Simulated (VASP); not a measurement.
# Mg in VASP: single point with PBE

Aim: the single point of Mg with PBE.

All numbers are computed with VASP 6.6.1; they aren't measurements. Logs are shortened: lines on timing, memory, paths and dates and some standing lists are left out, and cuts for length are marked.

## Step 1: The cell of the first run

The cell holds a sheet with vacuum, 3 atoms: a = 6.020 Å, b = 6.020 Å, c = 23.800 Å, α = 90.00°, β = 90.00°, γ = 120.00°.

## Step 2: Single point, PBE

The input, POSCAR:

```
Mg
1.0
    6.0200539005      0.0000000000      0.0000000000
   -3.0100269503      5.2135196100      0.0000000000
    0.0000000000      0.0000000000     23.8000000000
Mg
3
Direct
    0.5000000000      0.0000000000      0.2941176471
    0.0000000000      0.5000000000      0.2941176471
    0.5000000000      0.5000000000      0.2941176471
```

The input, INCAR.step1:

```
PREC = Accurate
ENCUT = 520
EDIFF = 1E-6
ISMEAR = 0
SIGMA = 0.1
LREAL = False
LASPH = True
NELM = 100
ALGO = Normal
ISIF = 2
LWAVE = False
LCHARG = True
LDIPOL = True
IDIPOL = 3
DIPOL = 0.5 0.5 0.294
GGA = PE
NBANDS = 10
```

The input, KPOINTS.step1:

```
Automatic mesh
0
Gamma
  12 12 1
```

The input, INCAR.step2:

```
PREC = Accurate
ENCUT = 520
EDIFF = 1E-6
ISMEAR = -5
SIGMA = 0.1
LREAL = False
LASPH = True
NELM = 100
ALGO = Normal
ISIF = 2
LWAVE = False
LCHARG = False
LDIPOL = True
IDIPOL = 3
DIPOL = 0.5 0.5 0.294
GGA = PE
LORBIT = 11
NBANDS = 10
NEDOS = 1001
ICHARG = 11
```

The input, KPOINTS.step2:

```
Automatic mesh
0
Gamma
  18 18 1
```

Potentials or basis: VASP PAW PBE potentials, release 64 (Mg).

Run with:

```bash
> cat potpaw_PBE.64/Mg/POTCAR > POTCAR
> cp INCAR.step1 INCAR
> cp KPOINTS.step1 KPOINTS
> mpirun -np 1 vasp_std > vasp.out
> cp INCAR.step2 INCAR
> cp KPOINTS.step2 KPOINTS
> mpirun -np 1 vasp_std > vasp.out
```

OUTCAR:

```text
PREC = Accurate
   ENCUT = 520
   EDIFF = 1E-6
   ISMEAR = -5
   LREAL = False
   LASPH = True
   NELM = 100
   ISIF = 2
   GGA = PE
   LORBIT = 11
   ICHARG = 11

 ion  position               nearest neighbor table
   1  0.500  0.000  0.294-   2 3.01   2 3.01   3 3.01   3 3.01
   2  0.000  0.500  0.294-   1 3.01   1 3.01   3 3.01   3 3.01
   3  0.500  0.500  0.294-   2 3.01   2 3.01   1 3.01   1 3.01

  LATTYP: Found a hexagonal cell.
 ALAT       =     6.0200539005
 C/A-ratio  =     3.9534529746

  Lattice vectors:

 A1 = (   6.0200539005,   0.0000000000,   0.0000000000)
 A2 = (  -3.0100269503,   5.2135196100,   0.0000000000)
 A3 = (   0.0000000000,   0.0000000000,  23.8000000000)

Analysis of symmetry for initial positions (statically):
=====================================================================
 Subroutine PRICEL returns:
 Original cell was already a primitive cell.

 Routine SETGRP: Setting up the symmetry group for a
 hexagonal supercell.

 Subroutine GETGRP returns: Found 24 space group operations
 (whereof 12 operations were pure point group operations)
 out of a pool of 24 trial point group operations.

The static configuration has the point symmetry C_6v.
 The point group associated with its full space group is D_6h.

Analysis of symmetry for dynamics (positions and initial velocities):
=====================================================================
 Subroutine PRICEL returns:
 Original cell was already a primitive cell.

 Routine SETGRP: Setting up the symmetry group for a
 hexagonal supercell.

 Subroutine GETGRP returns: Found 24 space group operations
 (whereof 12 operations were pure point group operations)
 out of a pool of 24 trial point group operations.

The dynamic configuration has the point symmetry C_6v.
 The point group associated with its full space group is D_6h.

 Subroutine INISYM returns: Found 24 space group operations
 (whereof 12 operations are pure point group operations),
 and found     1 'primitive' translations

----------------------------------------------------------------------------------------

                                     Primitive cell

  volume of cell :     746.9789

  direct lattice vectors                    reciprocal lattice vectors
     6.020053900  0.000000000  0.000000000     0.166111470  0.095904502  0.000000000
    -3.010026950  5.213519610  0.000000000     0.000000000  0.191809003  0.000000000
     0.000000000  0.000000000 23.800000000     0.000000000  0.000000000  0.042016807

  length of vectors
     6.020053900  6.020053901 23.800000000     0.191809003  0.191809003  0.042016807

  position of ions in fractional coordinates (direct lattice)
     0.500000000  0.000000000  0.294117647
     1.000000000  0.500000000  0.294117647
     0.500000000  0.500000000  0.294117647

  ion indices of the primitive-cell ions
   primitive index   ion index
                 1           1
                 2           2
                 3           3

----------------------------------------------------------------------------------------

 KPOINTS: Automatic mesh

Automatic generation of k-mesh.
 Grid dimensions read from file:
 generate k-points for:   18   18    1

 Generating k-lattice:

  Cartesian coordinates                     Fractional coordinates (reciprocal lattice)
     0.009228415  0.005328028  0.000000000     0.055555556 -0.000000000  0.000000000
     0.000000000  0.010656056  0.000000000     0.000000000  0.055555556  0.000000000
     0.000000000  0.000000000  0.042016807     0.000000000  0.000000000  1.000000000

  Length of vectors
     0.010656056  0.010656056  0.042016807

  Shift w.r.t. Gamma in fractional coordinates (k-lattice)
     0.000000000  0.000000000  0.000000000

 TETIRR: Found    169 inequivalent tetrahedra from     1944

 Subroutine IBZKPT returns following result:
 ===========================================

 Found     37 irreducible k-points:

 Following reciprocal coordinates:
            Coordinates               Weight
  0.000000  0.000000  0.000000      1.000000
  0.055556  0.000000  0.000000      6.000000
  0.111111  0.000000  0.000000      6.000000
  0.166667  0.000000  0.000000      6.000000
  0.222222  0.000000  0.000000      6.000000
  0.277778 -0.000000  0.000000      6.000000
[... 16 lines left out ...]
  0.333333  0.111111  0.000000     12.000000
  0.388889  0.111111  0.000000     12.000000
 [... further k-points ...]
   k-points           NKPTS =     37   k-points in BZ     NKDIM =     37   number of bands    NBANDS=     10
   number of dos      NEDOS =   1001   number of ions     NIONS =      3
   total plane-waves  NPLWV = 414720
   dimension x,y,z NGX =    48 NGY =   48 NGZ =  180
   dimension x,y,z NGXF=    96 NGYF=   96 NGZF=  360
   ions per type =               3
   NGX,Y,Z   is equivalent  to a cutoff of  13.26, 13.26, 12.57 a.u.
   NGXF,Y,Z  is equivalent  to a cutoff of  26.51, 26.51, 25.15 a.u.
 SYSTEM =  unknown system
   PREC   = accura    normal or accurate (medium, high low for compatibility)
   ISTART =      0    job   : 0-new  1-cont  2-samecut
   ICHARG =     11    charge: 1-file 2-atom 10-const
   ISPIN  =      1    spin polarized calculation?
   LNONCOLLINEAR =      F non collinear calculations
   LSORBIT =      F    spin-orbit coupling
   LASPH  =      T    aspherical Exc in radial PAW
   ENCUT  =  520.0 eV  38.22 Ry    6.18 a.u.  11.19 11.19 44.25*2*pi/ulx,y,z
   NELM   =    100;   NELMIN=  2; NELMDL=  0     # of ELM steps
   EDIFF  = 0.1E-05   stopping-criterion for ELM
   LREAL  =      F    real-space projection
   EDIFFG = 0.1E-04   stopping-criterion for IOM
   NSW    =      0    number of steps for IOM
   IBRION =     -1    ionic relax: 0-MD 1-quasi-New 2-CG
   NFREE  =      0    steps in history (QN), initial steepest desc. (CG)
   ISIF   =      2    stress and relaxation
   ISYM   =      2    0-nonsym 1-usesym 2-fastsym
   POTIM  = 0.5000    time-step for ionic-motion
   TEBEG  =    0.0;   TEEND  =   0.0 temperature during run
   PSTRESS=    0.0 pullay stress
   NELECT =       6.0000    total number of electrons
   NUPDOWN=      -1.0000    fix difference up-down
   EMIN   =  10.00;   EMAX   =-10.00  energy-range for DOS
   EFERMI =   0.00;   METHOD = LEGACY
   ISMEAR =    -5;   SIGMA  =   0.10  broadening in eV -4-tet -1-fermi 0-gaus
   EFERMI_NEDOS =   21; number of points for ismear=-14 and -15
   IALGO  =     38    algorithm
   IMIX   =      4    mixing-type and parameters
     AMIX     =   0.40;   BMIX     =  1.00
     AMIX_MAG =   1.60;   BMIX_MAG =  1.00
  volume/ion in A,a.u.               =     248.99      1680.29
  Fermi-wavevector in a.u.,A,eV,Ry     =   0.327861  0.619567  1.462525  0.107493
  Thomas-Fermi vector in A             =   1.220952
   LORBIT       =     11    0 simple, 1 ext, 2 COOP (PROOUT), +10 PAW based schemes
   GGA     = PE    functional components
   LHFCALC =     F    Hartree Fock is set to
   AEXX    =    0.0000 exact exchange contribution
   IVDW    =     0    specifies the selected vdW correction
   LEPSILON=     F    determine dielectric tensor
   LRPA    =     F    only Hartree local field effects (RPA)
 non-spin polarized calculation
 Fermi weights with tetrahedron method with Bloechl corrections
  energy-cutoff  :      520.00
  volume of cell :      746.98
 maximum number of plane-waves:     20143
 NGX is ok and might be reduce to    48

 number of electron       6.0000000 magnetization

 dipolmoment           0.000000      0.000000     -0.000050 electrons x Angstroem

 Free energy of the ion-electron system (eV)
  ---------------------------------------------------
  ext. energy  EPLUGINS =         0.00000000
  ---------------------------------------------------
  free energy    TOTEN  =        -1.70747738 eV

  energy without entropy =       -1.70747738  energy(sigma->0) =       -1.70747738

 E-fermi :  -2.6485     XC(G=0):  -1.5642

 val. band max:       -2.6097162263   @ k =   0.2778  -0.0000   0.0000
 cond. band min:      -2.6637645463   @ k =   0.5000  -0.0000   0.0000
 fundamental gap:     -0.0540483200
 Fermi energy:        -2.6484561389

 k-point     1 :       0.0000    0.0000    0.0000
  band No.  band energies     occupation
      1      -7.2161      2.00000
      2      -3.2040      2.00000
      3      -2.9141      2.00000
      4      -1.6884      0.00000
      5      -1.6884      0.00000
      6      -1.4150      0.00000
      7      -1.4150      0.00000
      8      -0.1590      0.00000
      9       0.5510      0.00000
     10       0.5823      0.00000

 k-point     2 :       0.0556    0.0000    0.0000
  band No.  band energies     occupation
      1      -7.2006      2.00000
      2      -3.2968      2.00000
      3      -2.8987      2.00000
      4      -1.8553      0.00000
      5      -1.8022      0.00000
      6      -1.2485      0.00000
      7      -1.2181      0.00000
      8      -0.1354      0.00000
      9       0.5674      0.00000
     10       0.6625      0.00000

 k-point     3 :       0.1111    0.0000    0.0000
  band No.  band energies     occupation
      1      -7.1544      2.00000
      2      -3.5353      2.00000
      3      -2.8527      2.00000
      4      -2.0826      0.00000
      5      -1.9717      0.00000
      6      -0.9410      0.00000
      7      -0.9010      0.00000
      8      -0.0713      0.00000
      9       0.6162      0.00000
     10       0.7929      0.00000

 k-point     4 :       0.1667    0.0000    0.0000
  band No.  band energies     occupation
      1      -7.0778      2.00000
      2      -3.8507      2.00000
      3      -2.7764      2.00000
      4      -2.2880      0.00000
      5      -2.1379      0.00000
      6      -0.5801      0.00000
      7      -0.5468      0.00000
      8       0.0262      0.00000
      9       0.5682      0.00000
     10       0.7059      0.00000

 k-point     5 :       0.2222    0.0000    0.0000
  band No.  band energies     occupation
      1      -6.9718      2.00000
      2      -4.1956      2.00000
      3      -2.6705      1.92258
      4      -2.4644      0.00000
      5      -2.2900      0.00000
      6      -0.1927      0.00000
      7      -0.1645      0.00000
      8       0.1598      0.00000
      9       0.1620      0.00000
     10       0.8168      0.00000

 k-point     6 :       0.2778   -0.0000    0.0000
  band No.  band energies     occupation
      1      -6.8384      2.00000
      2      -4.5428      2.00000
      3      -2.6097      1.36283
      4      -2.5361      0.00000
      5      -2.4209      0.00000
      6      -0.2259      0.00000
      7       0.1801      0.00000
      8       0.2405      0.00000
      9       0.3594      0.00000
     10       0.9624      0.00000
[... 183 lines left out ...]
 k-point    21 :       0.2222    0.1111    0.0000
  band No.  band energies     occupation
      1      -6.7937      2.00000
      2      -4.5992      2.00000
      3      -3.1199      2.00000
      4      -2.4912      0.00000
      5      -1.7899      0.00000
      6      -0.3803      0.00000
      7      -0.2626      0.00000
      8       0.3559      0.00000
      9       0.8025      0.00000
     10       0.9070      0.00000

 k-point    22 :       0.2778    0.1111    0.0000
  band No.  band energies     occupation
      1      -6.6369      2.00000
      2      -4.9071      2.00000
      3      -3.2718      2.00000
      4      -2.3315      0.00000
      5      -1.8503      0.00000
      6      -0.5982      0.00000
      7      -0.0129      0.00000
      8       0.5450      0.00000
      9       0.6909      0.00000
     10       1.2325      0.00000

 k-point    23 :       0.3333    0.1111    0.0000
  band No.  band energies     occupation
      1      -6.4645      2.00000
      2      -5.1937      2.00000
      3      -3.3774      2.00000
      4      -2.1527      0.00000
      5      -1.9028      0.00000
      6      -0.9077      0.00000
      7       0.3647      0.00000
      8       0.6025      0.00000
      9       0.7705      0.00000
     10       1.4413      0.00000

 k-point    24 :       0.3889    0.1111    0.0000
  band No.  band energies     occupation
      1      -6.3007      2.00000
      2      -5.4281      2.00000
      3      -3.4396      2.00000
      4      -1.9763      0.00000
      5      -1.9371      0.00000
      6      -1.1642      0.00000
      7       0.5488      0.00000
      8       0.6863      0.00000
      9       1.0331      0.00000
     10       1.6150      0.00000

 [... further k-points ...]

------------------------ aborting loop because EDIFF is reached ----------------------------------------

 vacuum level on the upper side and lower side of the slab       (xc-potential included)        -0.013        -0.013

  FORCE on cell =-STRESS in cart. coord.  units (eV):
  Direction    XX          YY          ZZ          XY          YZ          ZX
  --------------------------------------------------------------------------------------
  -------------------------------------------------------------------------------------
  Total       -0.0684507     -0.0684507     -0.0790770      0.0000000      0.0000000      0.0000000
  in kB       -0.1468183     -0.1468183     -0.1696104      0.0000000      0.0000000      0.0000000
  external PRESSURE =      -0.1544157 kB  Pullay stress =       0.0000000 kB

 VOLUME and BASIS-vectors are now :
 -----------------------------------------------------------------------------
  energy-cutoff  :      520.00
  volume of cell :      746.98
      direct lattice vectors                 reciprocal lattice vectors
     6.020053900  0.000000000  0.000000000     0.166111470  0.095904502  0.000000000
    -3.010026950  5.213519610  0.000000000     0.000000000  0.191809003  0.000000000
     0.000000000  0.000000000 23.800000000     0.000000000  0.000000000  0.042016807

 POSITION                                       TOTAL-FORCE (eV/Angst)
 -----------------------------------------------------------------------------------
      3.01003      0.00000      7.00000        -0.000000     -0.000000     -0.000000
     -1.50501      2.60676      7.00000         0.000000      0.000000      0.000000
      1.50501      2.60676      7.00000        -0.000000      0.000000      0.000000
 -----------------------------------------------------------------------------------
    total drift:                               -0.000000     -0.000000     -0.000404

  FREE ENERGIE OF THE ION-ELECTRON SYSTEM (eV)
  ---------------------------------------------------
  free  energy   TOTEN  =        -1.7074773816 eV

  energy  without entropy=       -1.7074773816  energy(sigma->0) =       -1.70747738

 vacuum level on the upper side and lower side of the slab         0.615         0.615

 total charge

# of ion       s       p       d       tot
------------------------------------------
    1        0.259   0.084   0.003   0.347
    2        0.259   0.084   0.003   0.347
    3        0.259   0.084   0.003   0.347
--------------------------------------------------
tot          0.777   0.253   0.010   1.041
```

It took 3.1 min on 1 thread of Intel Xeon 6975P-C (Granite Rapids), shared host; peak memory 0.86 GiB.

Results:

| Quantity | Value |
| --- | --- |
| Valence electrons inside the program's atomic spheres | Mg 0.35 |

Levels at points of the mesh, in eV from the Fermi level:
```csv
k point,band 1,band 2,band 3,band 4,band 5,band 6,band 7
"(0.00, 0.00, 0.00)",-4.57,-0.56,-0.27,0.96,0.96,1.23,1.23
"(0.50, 0.00, 0.00)",-3.62,-2.87,-0.22,-0.02,0.72,1.36,3.69
```
